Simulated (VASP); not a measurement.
# Be5Co (F-43m) in VASP: single point with LDA

Aim: the single point of Be5Co with LDA.

Program: VASP 6.6.1. These are calculated values, not measurements. Logs are shortened: lines on timing, memory, paths and dates and some standing lists are left out, and cuts for length are marked.

## (1) The cell of the first run

The structure is cubic, space group F-43m (No. 216). Conventional cell: a = 5.677 Å, b = 5.677 Å, c = 5.677 Å, α = 90.00°, β = 90.00°, γ = 90.00°. Be (site symmetry -43m) has 12 Be at 2.35 Å and 4 Co at 2.46 Å within 3.1 Å. Within 2.6 Å of Be (site symmetry 3m) lie 9 Be at 2.00 to 2.35 Å and 3 Co at 2.35 Å. Within 3.1 Å of Co (site symmetry -43m) lie 16 Be at 2.35 to 2.46 Å.

## (2) Single point, LDA, collinear spin, ferromagnetic start

INCAR reads:

```
SYSTEM = Be5Co
  PREC = Accurate
  ENCUT = 600
  EDIFF = 1E-6
  ISMEAR = -1
  SIGMA = 0.05
  LREAL = .False.
  LASPH = .True.
  NELM = 200
  ALGO = Normal
  ISIF = 2
  LWAVE = .False.
  LCHARG = .False.
  ISPIN = 2
  MAGMOM = 0 0 0 0 0 2.5
  LORBIT = 11
  LMAXMIX = 4
  NBANDS = 22
  GGA_COMPAT = .False.
```

KPOINTS reads:

```
Automatic mesh
0
Gamma
  7 7 7
  0 0 0
```

POSCAR reads:

```
Be5Co
1.0
    0.0000000000      2.8385601047      2.8385601047
    2.8385601047      0.0000000000      2.8385601047
    2.8385601047      2.8385601047      0.0000000000
Be Co
5 1
Direct
    0.2500000000      0.2500000000      0.2500000000
    0.6255935988      0.6255935988      0.1232192036
    0.6255935988      0.1232192036      0.6255935988
    0.1232192036      0.6255935988      0.6255935988
    0.6255935988      0.6255935988      0.6255935988
    0.0000000000      0.0000000000      0.0000000000
```

Potentials or basis: VASP PAW LDA potentials, release 64 (Be, Co).

On the command line:

```
$ cat potpaw_LDA.64/Be/POTCAR potpaw_LDA.64/Co/POTCAR > POTCAR
$ mpirun -np 1 vasp_std > vasp.out
```

OUTCAR:

```text
SYSTEM = Be5Co
   PREC = Accurate
   ENCUT = 600
   EDIFF = 1E-6
   ISMEAR = -1
   LREAL = .False.
   LASPH = .True.
   NELM = 200
   ISIF = 2
   ISPIN = 2
   LORBIT = 11

 ion  position               nearest neighbor table
   1  0.250  0.250  0.250-   3 2.35   4 2.35   2 2.35   4 2.35   2 2.35   3 2.35   5 2.35   5 2.35
                             5 2.35   2 2.35   4 2.35   3 2.35   6 2.46   6 2.46   6 2.46   6 2.46
   2  0.626  0.626  0.123-   3 2.00   4 2.00   5 2.00   5 2.02   3 2.02   4 2.02   6 2.35   6 2.35
                             6 2.35   1 2.35   1 2.35   1 2.35
   3  0.626  0.123  0.626-   2 2.00   4 2.00   5 2.00   2 2.02   5 2.02   4 2.02   6 2.35   6 2.35
                             6 2.35   1 2.35   1 2.35   1 2.35
   4  0.123  0.626  0.626-   2 2.00   3 2.00   5 2.00   5 2.02   2 2.02   3 2.02   6 2.35   6 2.35
                             6 2.35   1 2.35   1 2.35   1 2.35
   5  0.626  0.626  0.626-   2 2.00   3 2.00   4 2.00   2 2.02   3 2.02   4 2.02   6 2.35   6 2.35
                             6 2.35   1 2.35   1 2.35   1 2.35
   6  0.000  0.000  0.000-   2 2.35   3 2.35   4 2.35   5 2.35   5 2.35   5 2.35   3 2.35   4 2.35
                             2 2.35   2 2.35   4 2.35   3 2.35   1 2.46   1 2.46   1 2.46   1 2.46

  LATTYP: Found a face centered cubic cell.
 ALAT       =     5.6771202094

  Lattice vectors:

 A1 = (   0.0000000000,   2.8385601047,   2.8385601047)
 A2 = (   2.8385601047,   0.0000000000,   2.8385601047)
 A3 = (   2.8385601047,   2.8385601047,   0.0000000000)

Analysis of symmetry for initial positions (statically):
=====================================================================
 Subroutine PRICEL returns:
 Original cell was already a primitive cell.

 Routine SETGRP: Setting up the symmetry group for a
 face centered cubic supercell.

 Subroutine GETGRP returns: Found 24 space group operations
 (whereof 24 operations were pure point group operations)
 out of a pool of 48 trial point group operations.

The static configuration has the point symmetry T_d .

Analysis of symmetry for dynamics (positions and initial velocities):
=====================================================================
 Subroutine PRICEL returns:
 Original cell was already a primitive cell.

 Routine SETGRP: Setting up the symmetry group for a
 face centered cubic supercell.

 Subroutine GETGRP returns: Found 24 space group operations
 (whereof 24 operations were pure point group operations)
 out of a pool of 48 trial point group operations.

The dynamic configuration has the point symmetry T_d .

Analysis of structural, dynamic, and magnetic symmetry:
=====================================================================
 Subroutine PRICEL returns:
 Original cell was already a primitive cell.

 Routine SETGRP: Setting up the symmetry group for a
 face centered cubic supercell.

 Subroutine GETGRP returns: Found 24 space group operations
 (whereof 24 operations were pure point group operations)
 out of a pool of 48 trial point group operations.

The overall configuration has the point symmetry T_d .

 Subroutine INISYM returns: Found 24 space group operations
 (whereof 24 operations are pure point group operations),
 and found     1 'primitive' translations

----------------------------------------------------------------------------------------

                                     Primitive cell

  volume of cell :      45.7430

  direct lattice vectors                    reciprocal lattice vectors
     0.000000000  2.838560105  2.838560105    -0.176145645  0.176145645  0.176145645
     2.838560105  0.000000000  2.838560105     0.176145645 -0.176145645  0.176145645
     2.838560105  2.838560105  0.000000000     0.176145645  0.176145645 -0.176145645

  length of vectors
     4.014330198  4.014330198  4.014330198     0.305093206  0.305093206  0.305093206

  position of ions in fractional coordinates (direct lattice)
     0.250000000  0.250000000  0.250000000
     0.625593599  0.625593599  0.123219204
     0.625593599  0.123219204  0.625593599
     0.123219204  0.625593599  0.625593599
     0.625593599  0.625593599  0.625593599
     0.000000000  0.000000000  0.000000000

  ion indices of the primitive-cell ions
   primitive index   ion index
                 1           1
                 2           2
                 3           3
                 4           4
                 5           5
                 6           6

----------------------------------------------------------------------------------------

 KPOINTS: Automatic mesh

Automatic generation of k-mesh.
 Grid dimensions read from file:
 generate k-points for:    7    7    7

 Generating k-lattice:

  Cartesian coordinates                     Fractional coordinates (reciprocal lattice)
    -0.025163664  0.025163664  0.025163664     0.142857143  0.000000000  0.000000000
     0.025163664 -0.025163664  0.025163664     0.000000000  0.142857143  0.000000000
     0.025163664  0.025163664 -0.025163664     0.000000000  0.000000000  0.142857143

  Length of vectors
     0.043584744  0.043584744  0.043584744

  Shift w.r.t. Gamma in fractional coordinates (k-lattice)
     0.000000000  0.000000000  0.000000000

 Subroutine IBZKPT returns following result:
 ===========================================

 Found     20 irreducible k-points:

 Following reciprocal coordinates:
            Coordinates               Weight
  0.000000  0.000000  0.000000      1.000000
  0.142857  0.000000  0.000000      8.000000
  0.285714  0.000000  0.000000      8.000000
  0.428571  0.000000  0.000000      8.000000
  0.142857  0.142857  0.000000      6.000000
  0.285714  0.142857  0.000000     24.000000
[... 12 lines left out ...]
 -0.428571  0.428571  0.142857     24.000000
 -0.285714  0.428571  0.142857     24.000000
   k-points           NKPTS =     20   k-points in BZ     NKDIM =     20   number of bands    NBANDS=     22
   number of dos      NEDOS =    301   number of ions     NIONS =      6
   total plane-waves  NPLWV =  32768
   dimension x,y,z NGX =    32 NGY =   32 NGZ =   32
   dimension x,y,z NGXF=    64 NGYF=   64 NGZF=   64
   ions per type =               5   1
   NGX,Y,Z   is equivalent  to a cutoff of  13.25, 13.25, 13.25 a.u.
   NGXF,Y,Z  is equivalent  to a cutoff of  26.50, 26.50, 26.50 a.u.
 SYSTEM =  Be5Co
   PREC   = accura    normal or accurate (medium, high low for compatibility)
   ISTART =      0    job   : 0-new  1-cont  2-samecut
   ICHARG =      2    charge: 1-file 2-atom 10-const
   ISPIN  =      2    spin polarized calculation?
   LNONCOLLINEAR =      F non collinear calculations
   LSORBIT =      F    spin-orbit coupling
   LASPH  =      T    aspherical Exc in radial PAW
   ENCUT  =  600.0 eV  44.10 Ry    6.64 a.u.   8.02  8.02  8.02*2*pi/ulx,y,z
   NELM   =    200;   NELMIN=  2; NELMDL= -5     # of ELM steps
   EDIFF  = 0.1E-05   stopping-criterion for ELM
   LREAL  =      F    real-space projection
   EDIFFG = 0.1E-04   stopping-criterion for IOM
   NSW    =      0    number of steps for IOM
   IBRION =     -1    ionic relax: 0-MD 1-quasi-New 2-CG
   NFREE  =      0    steps in history (QN), initial steepest desc. (CG)
   ISIF   =      2    stress and relaxation
   ISYM   =      2    0-nonsym 1-usesym 2-fastsym
   POTIM  = 0.5000    time-step for ionic-motion
   TEBEG  =    0.0;   TEEND  =   0.0 temperature during run
   PSTRESS=    0.0 pullay stress
   NELECT =      19.0000    total number of electrons
   NUPDOWN=      -1.0000    fix difference up-down
   EMIN   =  10.00;   EMAX   =-10.00  energy-range for DOS
   EFERMI =   0.00;   METHOD = LEGACY
   ISMEAR =    -1;   SIGMA  =   0.05  broadening in eV -4-tet -1-fermi 0-gaus
   EFERMI_NEDOS =   21; number of points for ismear=-14 and -15
   IALGO  =     38    algorithm
   IMIX   =      4    mixing-type and parameters
     AMIX     =   0.40;   BMIX     =  1.00
     AMIX_MAG =   1.60;   BMIX_MAG =  1.00
  volume/ion in A,a.u.               =       7.62        51.45
  Fermi-wavevector in a.u.,A,eV,Ry     =   1.221475  2.308253 20.299910  1.492001
  Thomas-Fermi vector in A             =   2.356656
   LORBIT       =     11    0 simple, 1 ext, 2 COOP (PROOUT), +10 PAW based schemes
   GGA     = CA    functional components
   LHFCALC =     F    Hartree Fock is set to
   AEXX    =    0.0000 exact exchange contribution
   IVDW    =     0    specifies the selected vdW correction
   LEPSILON=     F    determine dielectric tensor
   LRPA    =     F    only Hartree local field effects (RPA)
 spin polarized calculation
  energy-cutoff  :      600.00
  volume of cell :       45.74
 maximum number of plane-waves:      1541
   NGX = 17   NGY = 17   NGZ = 17

 number of electron      19.0000003 magnetization       0.0001295

 Free energy of the ion-electron system (eV)
  ---------------------------------------------------
  ext. energy  EPLUGINS =         0.00000000
  ---------------------------------------------------
  free energy    TOTEN  =       -30.44484618 eV

  energy without entropy =      -30.42685646  energy(sigma->0) =      -30.43585132

 E-fermi :   7.2165     XC(G=0): -11.6576

 val. band max:        7.2142471022   @ k =  -0.1429   0.1429   0.0000
 cond. band min:       7.3519932481   @ k =   0.1429   0.0000   0.0000
 fundamental gap:      0.1377461459
 Fermi energy:         7.2165435351

 spin component 1

 k-point     1 :       0.0000    0.0000    0.0000
  band No.  band energies     occupation
      1      -2.8849      1.00000
      2       4.0128      1.00000
      3       4.0924      1.00000
      4       4.0924      1.00000
      5       4.0924      1.00000
      6       5.3150      1.00000
[... 13 lines left out ...]
     20      19.1687      0.00000
     21      24.8331      0.00000

 k-point     2 :       0.1429    0.0000    0.0000
  band No.  band energies     occupation
      1      -2.6673      1.00000
      2       3.3202      1.00000
      3       4.1429      1.00000
      4       4.1429      1.00000
      5       4.2994      1.00000
      6       5.3269      1.00000
[... 424 lines left out ...]
 k-point    20 :      -0.2857    0.4286    0.1429
  band No.  band energies     occupation
      1       0.6414      1.00000
      2       1.0498      1.00000
      3       1.3124      1.00000
      4       2.5852      1.00000
      5       5.0308      1.00000
      6       5.8479      1.00000
[... 13 lines left out ...]
     20      20.4050      0.00000
     21      21.2485      0.00000
 Fermi energy:         7.2165435351

 spin component 2

 k-point     1 :       0.0000    0.0000    0.0000
  band No.  band energies     occupation
      1      -2.8849      1.00000
      2       4.0128      1.00000
      3       4.0924      1.00000
      4       4.0924      1.00000
      5       4.0924      1.00000
      6       5.3150      1.00000
[... 13 lines left out ...]
     20      19.1688      0.00000
     21      24.8330      0.00000

 k-point     2 :       0.1429    0.0000    0.0000
  band No.  band energies     occupation
      1      -2.6673      1.00000
      2       3.3202      1.00000
      3       4.1429      1.00000
      4       4.1429      1.00000
      5       4.2995      1.00000
      6       5.3269      1.00000
[... 424 lines left out ...]
 k-point    20 :      -0.2857    0.4286    0.1429
  band No.  band energies     occupation
      1       0.6414      1.00000
      2       1.0498      1.00000
      3       1.3124      1.00000
      4       2.5852      1.00000
      5       5.0308      1.00000
      6       5.8480      1.00000
[... 13 lines left out ...]
     20      20.4050      0.00000
     21      21.2486      0.00000
 [bands above 21 left out]

------------------------ aborting loop because EDIFF is reached ----------------------------------------

  FORCE on cell =-STRESS in cart. coord.  units (eV):
  Direction    XX          YY          ZZ          XY          YZ          ZX
  --------------------------------------------------------------------------------------
  -------------------------------------------------------------------------------------
  Total        0.1827903      0.1827903      0.1827903      0.0000000      0.0000000      0.0000000
  in kB        6.4023503      6.4023503      6.4023503      0.0000000      0.0000000      0.0000000
  external PRESSURE =       6.4023503 kB  Pullay stress =       0.0000000 kB

 VOLUME and BASIS-vectors are now :
 -----------------------------------------------------------------------------
  energy-cutoff  :      600.00
  volume of cell :       45.74
      direct lattice vectors                 reciprocal lattice vectors
     0.000000000  2.838560105  2.838560105    -0.176145645  0.176145645  0.176145645
     2.838560105  0.000000000  2.838560105     0.176145645 -0.176145645  0.176145645
     2.838560105  2.838560105  0.000000000     0.176145645  0.176145645 -0.176145645

 POSITION                                       TOTAL-FORCE (eV/Angst)
 -----------------------------------------------------------------------------------
      1.41928      1.41928      1.41928         0.000000      0.000000      0.000000
      2.12555      2.12555      3.55157         0.005022      0.005022     -0.005022
      2.12555      3.55157      2.12555         0.005022     -0.005022      0.005022
      3.55157      2.12555      2.12555        -0.005022      0.005022      0.005022
      3.55157      3.55157      3.55157        -0.005022     -0.005022     -0.005022
      0.00000      0.00000      0.00000         0.000000      0.000000      0.000000
 -----------------------------------------------------------------------------------
    total drift:                                0.000000      0.000000      0.000000

  FREE ENERGIE OF THE ION-ELECTRON SYSTEM (eV)
  ---------------------------------------------------
  free  energy   TOTEN  =       -30.4448461810 eV

  energy  without entropy=      -30.4268564564  energy(sigma->0) =      -30.43585132

 total charge

# of ion       s       p       d       tot
------------------------------------------
    1        0.364   0.663   0.000   1.027
    2        0.472   0.891   0.000   1.362
    3        0.472   0.891   0.000   1.362
    4        0.472   0.891   0.000   1.362
    5        0.472   0.891   0.000   1.362
    6        0.462   0.593   7.448   8.504
--------------------------------------------------
tot          2.712   4.820   7.448  14.980

 magnetization (x)

# of ion       s       p       d       tot
------------------------------------------
    1        0.000  -0.000   0.000  -0.000
    2       -0.000   0.000   0.000   0.000
    3       -0.000   0.000   0.000   0.000
    4       -0.000   0.000   0.000   0.000
    5       -0.000   0.000   0.000   0.000
    6        0.000   0.000   0.000   0.000
--------------------------------------------------
tot          0.000   0.000   0.000   0.000
```

It took 30 s on 1 thread of Intel Xeon 8481C, shared host; peak memory 0.19 GiB.

What came out:

* Free energy: -30.4448 eV
* Pressure: 0.6 GPa
* Largest force: 0.009 eV/Å
* Net moment: 0.00 μB per cell
* Valence electrons inside the program's atomic spheres: Be 1.03, 1.36 (each value once); Co 8.50

Forces on the atoms (eV/Å):
```
Be   0.000  0.000  0.000
Be   0.005  0.005 -0.005
Be   0.005 -0.005  0.005
Be  -0.005  0.005  0.005
Be  -0.005 -0.005 -0.005
Co   0.000  0.000  0.000
```

Caveat: the moments typed at the start vanished in this run.
